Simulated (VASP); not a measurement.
# MgO in VASP: notebook

The runs below take MgO through single point, with PBE+D3(BJ).

Program: VASP 6.6.1. These are calculated values, not measurements. Logs are shortened: lines on timing, memory, paths and dates and some standing lists are left out, and cuts for length are marked.

**1. The cell of the first run**

The cell holds a slab with vacuum, 4 atoms: a = 3.295 Å, b = 3.295 Å, c = 17.500 Å, α = 90.00°, β = 90.00°, γ = 120.00°.

**2. Single point, PBE+D3(BJ) (layers slid over each other)**

The input, INCAR:

```
SYSTEM = MgO
PREC     = Accurate       ! precision mode
ENCUT    = 520            ! plane-wave cutoff, eV
EDIFF    = 1E-6           ! SCF threshold, eV
ISMEAR   = 0              ! smearing method
SIGMA    = 0.05           ! smearing width, eV
LREAL    = .False.        ! projectors in reciprocal space
LASPH    = .True.         ! aspherical terms in the spheres
NELM     = 120            ! most SCF steps
ALGO     = Normal         ! electronic algorithm
ISIF     = 2              ! what is computed and relaxed
LWAVE    = .False.        ! write WAVECAR
LCHARG   = .True.         ! write CHGCAR
LDIPOL   = .True.       
IDIPOL   = 3            
DIPOL    = 0.5 0.5 0.365
GGA      = PE             ! functional
IVDW     = 12             ! dispersion correction
LELF     = .True.         ! ELF
LVHAR    = .True.       
LVACPOTAV= .True.       
NBANDS   = 16             ! bands
GGA_COMPAT= .False.      
NELMDL   = -8
```

The input, KPOINTS:

```
Automatic mesh
0
Gamma
  9 9 1
  0 0 0
```

The input, POSCAR:

```
MgO
1.0
    3.2945171183      0.0000000000      0.0000000000
   -1.6472585592      2.8531355176      0.0000000000
    0.0000000000      0.0000000000     17.5000000000
Mg O
2 2
Direct
    0.3333333333      0.6666666667      0.2571428571
    0.8888888889      0.1111111111      0.4725714286
    0.6666666667      0.3333333333      0.2571428571
    0.5555555556      0.4444444444      0.4725714286
```

Potentials or basis: VASP PAW PBE potentials, release 64 (Mg, O).

On the command line:

```sh
cat potpaw_PBE.64/Mg/POTCAR potpaw_PBE.64/O/POTCAR > POTCAR
mpirun -np 1 vasp_std > vasp.out
```

OUTCAR:

```text
SYSTEM = MgO
   PREC = Accurate
   ENCUT = 520
   EDIFF = 1E-6
   ISMEAR = 0
   LREAL = .False.
   LASPH = .True.
   NELM = 120
   ISIF = 2
   GGA = PE
   IVDW = 12
   NELMDL = -8
 IVDW          = 12

 ion  position               nearest neighbor table
   1  0.333  0.667  0.257-   3 1.90   3 1.90   3 1.90
   2  0.889  0.111  0.473-   4 1.90   4 1.90   4 1.90
   3  0.667  0.333  0.257-   1 1.90   1 1.90   1 1.90
   4  0.556  0.444  0.473-   2 1.90   2 1.90   2 1.90

  LATTYP: Found a hexagonal cell.
 ALAT       =     3.2945171183
 C/A-ratio  =     5.3118558416

  Lattice vectors:

 A1 = (   3.2945171183,   0.0000000000,   0.0000000000)
 A2 = (  -1.6472585592,   2.8531355176,   0.0000000000)
 A3 = (   0.0000000000,   0.0000000000,  17.5000000000)

Analysis of symmetry for initial positions (statically):
=====================================================================
 Subroutine PRICEL returns:
 Original cell was already a primitive cell.

 Routine SETGRP: Setting up the symmetry group for a
 hexagonal supercell.

 Subroutine GETGRP returns: Found  4 space group operations
 (whereof  2 operations were pure point group operations)
 out of a pool of 24 trial point group operations.

The static configuration has the point symmetry C_1h.
 The point group associated with its full space group is C_2h.

Analysis of symmetry for dynamics (positions and initial velocities):
=====================================================================
 Subroutine PRICEL returns:
 Original cell was already a primitive cell.

 Routine SETGRP: Setting up the symmetry group for a
 hexagonal supercell.

 Subroutine GETGRP returns: Found  4 space group operations
 (whereof  2 operations were pure point group operations)
 out of a pool of 24 trial point group operations.

The dynamic configuration has the point symmetry C_1h.
 The point group associated with its full space group is C_2h.

 Subroutine INISYM returns: Found  4 space group operations
 (whereof  2 operations are pure point group operations),
 and found     1 'primitive' translations

----------------------------------------------------------------------------------------

                                     Primitive cell

  volume of cell :     164.4948

  direct lattice vectors                    reciprocal lattice vectors
     3.294517118  0.000000000  0.000000000     0.303534620  0.175245794  0.000000000
    -1.647258559  2.853135518  0.000000000     0.000000000  0.350491589  0.000000000
[... 98 lines left out ...]
   PSTRESS=    0.0 pullay stress
   NELECT =      16.0000    total number of electrons
   NUPDOWN=      -1.0000    fix difference up-down
   EMIN   =  10.00;   EMAX   =-10.00  energy-range for DOS
   EFERMI =   0.00;   METHOD = LEGACY
   ISMEAR =     0;   SIGMA  =   0.05  broadening in eV -4-tet -1-fermi 0-gaus
   EFERMI_NEDOS =   21; number of points for ismear=-14 and -15
   IALGO  =     38    algorithm
   IMIX   =      4    mixing-type and parameters
     AMIX     =   0.40;   BMIX     =  1.00
     AMIX_MAG =   1.60;   BMIX_MAG =  1.00
  volume/ion in A,a.u.               =      41.12       277.52
  Fermi-wavevector in a.u.,A,eV,Ry     =   0.752889  1.422753  7.712344  0.566841
  Thomas-Fermi vector in A             =   1.850203
   LORBIT       =      0    0 simple, 1 ext, 2 COOP (PROOUT), +10 PAW based schemes
   GGA     = PE    functional components
   LHFCALC =     F    Hartree Fock is set to
   AEXX    =    0.0000 exact exchange contribution
   IVDW    =    12    specifies the selected vdW correction
   LEPSILON=     F    determine dielectric tensor
   LRPA    =     F    only Hartree local field effects (RPA)
 non-spin polarized calculation
 Gauss-broadening in eV      SIGMA  =   0.05
  energy-cutoff  :      520.00
  volume of cell :      164.49
 maximum number of plane-waves:      4470
 NGX is ok and might be reduce to    28
   NGX = 13   NGY = 13   NGZ = 65

 dipolmoment           0.000000      0.000000     -0.000002 electrons x Angstroem

 number of electron      15.9999999 magnetization

 dipolmoment           0.000000      0.000000      0.000000 electrons x Angstroem

 Free energy of the ion-electron system (eV)
  ---------------------------------------------------
  ext. energy  EPLUGINS =         0.00000000
  ---------------------------------------------------
  free energy    TOTEN  =       -21.97347608 eV

  energy without entropy =      -21.97347608  energy(sigma->0) =      -21.97347608

 E-fermi :  -3.2784     XC(G=0):  -3.7949

 val. band max:       -3.5373579254   @ k =   0.3333   0.3333   0.0000
 cond. band min:      -0.6715668259   @ k =   0.0000   0.0000   0.0000
 fundamental gap:      2.8657910995
 Fermi energy:        -3.2784346222

 k-point     1 :       0.0000    0.0000    0.0000
  band No.  band energies     occupation
      1     -19.0327      2.00000
      2     -18.9993      2.00000
      3      -4.9741      2.00000
      4      -4.3012      2.00000
      5      -4.0023      2.00000
      6      -3.9991      2.00000
[... 433 lines left out ...]
      3      -5.7129      2.00000
      4      -5.6132      2.00000
      5      -4.8376      2.00000
      6      -4.7754      2.00000
[... 8 lines left out ...]
     15       6.4602      0.00000
     16       6.9514      0.00000

 [... further k-points ...]

------------------------ aborting loop because EDIFF is reached ----------------------------------------

 Edisp (eV)   -0.44931

 E8    (eV) :    -0.1826

  FORCE on cell =-STRESS in cart. coord.  units (eV):
  Direction    XX          YY          ZZ          XY          YZ          ZX
  --------------------------------------------------------------------------------------
  -------------------------------------------------------------------------------------
  Total      -0.20795    -0.13486    -0.33797     0.06329     0.10336    -0.17903
  in kB      -2.02540    -1.31355    -3.29186     0.61647     1.00673    -1.74371
  external pressure =       -2.21 kB  Pullay stress =        0.00 kB

 VOLUME and BASIS-vectors are now :
 -----------------------------------------------------------------------------
  energy-cutoff  :      520.00
  volume of cell :      164.49
      direct lattice vectors                 reciprocal lattice vectors
     3.294517118  0.000000000  0.000000000     0.303534620  0.175245794  0.000000000
    -1.647258559  2.853135518  0.000000000     0.000000000  0.350491589  0.000000000
     0.000000000  0.000000000 17.500000000     0.000000000  0.000000000  0.057142857

 POSITION                                       TOTAL-FORCE (eV/Angst)
 -----------------------------------------------------------------------------------
     -0.00000      1.90209      4.50000         0.008784     -0.005072      0.100336
      2.74543      0.31702      8.27000        -0.008784      0.005072     -0.100336
      1.64726      0.95105      4.50000         0.038695     -0.022341     -0.023519
      1.09817      1.26806      8.27000        -0.038695      0.022341      0.023519
 -----------------------------------------------------------------------------------
    total drift:                                0.000025     -0.000014     -0.000021

  FREE ENERGIE OF THE ION-ELECTRON SYSTEM (eV)
  ---------------------------------------------------
  free  energy   TOTEN  =       -22.4227837498 eV

  energy  without entropy=      -22.4227837498  energy(sigma->0) =      -22.42278375

 vacuum level on the upper side and lower side of the slab         1.883         1.883
```

OSZICAR:

```text
N       E                     dE             d eps       ncg     rms          rms(c)
DAV:   1     0.115560567042E+03    0.11556E+03   -0.57165E+03   800   0.743E+02
DAV:   2    -0.114775371081E+02   -0.12704E+03   -0.11388E+03  1256   0.176E+02
DAV:   3    -0.282192968135E+02   -0.16742E+02   -0.16610E+02   968   0.755E+01
DAV:   4    -0.284266004257E+02   -0.20730E+00   -0.20727E+00  1056   0.104E+01
[... 14 lines left out ...]
DAV:  19    -0.219733982937E+02   -0.10625E-03   -0.38101E-05   896   0.361E-02    0.105E-02
DAV:  20    -0.219734626802E+02   -0.64387E-04   -0.12582E-05   864   0.206E-02    0.108E-03
DAV:  21    -0.219734723900E+02   -0.97097E-05   -0.49282E-07   736   0.422E-03    0.550E-04
DAV:  22    -0.219734760262E+02   -0.36363E-05   -0.21854E-07   640   0.186E-03    0.246E-04
DAV:  23    -0.219734760758E+02   -0.49636E-07   -0.29697E-08   792   0.746E-04
   1 F= -.22422784E+02 E0= -.22422784E+02  d E =-.157566E-14
```

stdout:

```text
POSCAR found type information on POSCAR MgO
 POSCAR found :  2 types and       4 ions
 scaLAPACK will be used
 LDA part: xc-table for (Slater+PW92), standard interpolation
 POSCAR, INCAR and KPOINTS ok, starting setup
 FFT: planning ... GRIDC
 FFT: planning ... GRID_SOFT
 FFT: planning ... GRID
 WAVECAR not read
 entering main loop
 -----------------------------------------------------------------------------
|                                                                             |
|           W    W    AA    RRRRR   N    N  II  N    N   GGGG   !!!           |
|           W    W   A  A   R    R  NN   N  II  NN   N  G    G  !!!           |
|           W    W  A    A  R    R  N N  N  II  N N  N  G       !!!           |
|           W WW W  AAAAAA  RRRRR   N  N N  II  N  N N  G  GGG   !            |
|           WW  WW  A    A  R   R   N   NN  II  N   NN  G    G                |
|           W    W  A    A  R    R  N    N  II  N    N   GGGG   !!!           |
|                                                                             |
|     Did not find any points to average over, which means that no vacuum     |
|     field-free region was found. Please increase the size of  your cell     |
|     in the dimension of the dipole correction to obtain accurate            |
|     workfunction values.                                                    |
|                                                                             |
 -----------------------------------------------------------------------------
```

It took 2.4 min on 1 thread of Intel Xeon 8481C, shared host; peak memory 0.34 GiB.

Results:

```
Free energy                : -22.4228 eV
Largest force              : 0.101 eV/Å
Band gap on the k mesh     : 2.87 eV (least direct gap 3.32 eV)
Dispersion energy per atom : -0.112 eV
```

Forces in eV/Å, atoms in the order of the input:
```
Mg   0.009 -0.005  0.100
Mg  -0.009  0.005 -0.100
O    0.039 -0.022 -0.024
O   -0.039  0.022  0.024
```

Caveat: the cell differs from its parent crystal (layers slid over each other).

**3. Single point, PBE+D3(BJ) (layers slid over each other)**

The input, INCAR:

```
SYSTEM = MgO
ALGO = Normal
DIPOL = 0.5 0.5 0.357
EDIFF = 1E-6
ENCUT = 520
GGA = PE
GGA_COMPAT = .False.
IDIPOL = 3
ISIF = 2
ISMEAR = 0
IVDW = 12
LASPH = .True.
LCHARG = .False.
LDIPOL = .True.
LREAL = .False.
LWAVE = .False.
NBANDS = 16
NELM = 120
NELMDL = -8
PREC = Accurate
SIGMA = 0.05
```

The input, KPOINTS:

```
k-points
0
Gamma
  9 9 1
  0 0 0
```

The input, POSCAR:

```
MgO
1.0
    3.2945171183      0.0000000000      0.0000000000
   -1.6472585592      2.8531355176      0.0000000000
    0.0000000000      0.0000000000     17.5000000000
Mg O
2 2
Direct
    0.3333333333      0.6666666667      0.2571428571
    0.5555555556      0.4444444444      0.4571428571
    0.6666666667      0.3333333333      0.2571428571
    0.2222222222      0.7777777778      0.4571428571
```

Potentials or basis: VASP PAW PBE potentials, release 64 (Mg, O).

On the command line:

```sh
cat potpaw_PBE.64/Mg/POTCAR potpaw_PBE.64/O/POTCAR > POTCAR
mpirun -np 1 vasp_std > vasp.out
```

It took 2.3 min on 1 thread of Intel Xeon 8481C, shared host; peak memory 0.34 GiB.

Results (log left out):

| Quantity | Value |
| --- | --- |
| Free energy | -22.5173 eV |
| Largest force | 0.220 eV/Å |
| Band gap on the k mesh | 2.98 eV (least direct gap 3.36 eV) |
| Dispersion energy per atom | -0.118 eV |

Forces in eV/Å, atoms in the order of the input:
```
Mg  -0.064  0.037  0.207
Mg   0.064 -0.037 -0.207
O   -0.046  0.026  0.007
O    0.046 -0.026 -0.007
```

Levels at points of the mesh, in eV from the valence-band top:
```
           k point  band 4  band 5  band 6  band 7  band 8  band 9  band 10  band 11  band 12  band 13
(0.00, 0.00, 0.00)   -0.65   -0.42   -0.41   -0.41   -0.39    2.98     4.18     5.17     6.30     6.36
```

Caveat: the cell differs from its parent crystal (layers slid over each other).

**4. Single point, PBE+D3(BJ) (layers slid over each other)**

The input, INCAR:

```
  PREC = Accurate
  ENCUT = 520
  EDIFF = 1E-6
  ISMEAR = 0
  SIGMA = 0.05
  LREAL = False
  LASPH = True
  NELM = 120
  ALGO = Normal
  ISIF = 2
  LWAVE = False
  LCHARG = False
  LDIPOL = True
  IDIPOL = 3
  DIPOL = 0.5 0.5 0.380
  GGA = PE
  IVDW = 12
  NBANDS = 16
  GGA_COMPAT = False
  NELMDL = -8
```

The input, KPOINTS:

```
regular mesh
0
Gamma
  9 9 1
```

The input, POSCAR:

```
MgO
1.0
    3.2945171183      0.0000000000      0.0000000000
   -1.6472585592      2.8531355176      0.0000000000
    0.0000000000      0.0000000000     17.5000000000
Mg O
2 2
Direct
    0.3333333333      0.6666666667      0.2571428571
    0.5555555556      0.4444444444      0.5028571429
    0.6666666667      0.3333333333      0.2571428571
    0.2222222222      0.7777777778      0.5028571429
```

On the command line:

```sh
cat potpaw_PBE.64/Mg/POTCAR potpaw_PBE.64/O/POTCAR > POTCAR
mpirun -np 1 vasp_std > vasp.out
```

It took 1.8 min on 1 thread of Intel Xeon (Emerald Rapids), shared host; peak memory 0.34 GiB.

The run converged. Its results:

| Quantity | Value |
| --- | --- |
| Free energy | -22.3949 eV |
| Largest force | 0.095 eV/Å |
| Band gap on the k mesh | 3.01 eV (least direct gap 3.35 eV) |
| Dispersion energy per atom | -0.102 eV |

Forces on the atoms (eV/Å):
```
Mg  -0.012  0.007  0.094
Mg   0.012 -0.007 -0.094
O   -0.008  0.005  0.007
O    0.008 -0.005 -0.007
```

Levels at points of the mesh, in eV from the valence-band top:
```
           k point  band 4  band 5  band 6  band 7  band 8  band 9  band 10  band 11  band 12  band 13
(0.00, 0.00, 0.00)   -0.79   -0.34   -0.34   -0.34   -0.34    3.01     4.01     5.10     6.28     6.32
```

Caveat: the cell differs from its parent crystal (layers slid over each other).

(Part 1 of 2 ends here.)
